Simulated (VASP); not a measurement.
Input of a VASP 6.6.1 run:

File INCAR:

```
SYSTEM = Pt
PREC = Accurate
ENCUT = 500
EDIFF = 1E-6
ISMEAR = 0
SIGMA = 0.1
LREAL = .FALSE.
LASPH = .TRUE.
NELM = 120
ALGO = Normal
ISIF = 2
LWAVE = .FALSE.
LCHARG = .FALSE.
GGA = CA
NBANDS = 11
GGA_COMPAT = .FALSE.
```

KPOINTS

```
Automatic mesh
0
G
  8 8 8
  0 0 0
```

File POSCAR:

```
Pt
1.0
   -1.5570610896      1.5570610896      1.5570610896
    1.5570610896     -1.5570610896      1.5570610896
    1.5570610896      1.5570610896     -1.5570610896
Pt
1
Direct
    0.0000000000      0.0000000000      0.0000000000
```

Potentials or basis: VASP PAW LDA potentials, release 64 (Pt).

Launch:

```bash
$ cat potpaw_LDA.64/Pt/POTCAR > POTCAR
$ mpirun -np 1 vasp_std > vasp.out
```

(1) What does it give for the pressure?

(2) Estimate the band gap on the k mesh.

## Answers

(1) -1.2 GPa.

(2) zero (bands 5 and 6 overlap by 2.12 eV).

Caveat: spin-orbit coupling is left out, which moves the levels of the heavy elements.

Time and hardware: the LDA single point behind this took 3.4 s (wall time) on one MPI rank of Intel Xeon (Emerald Rapids). The host was shared with other jobs.
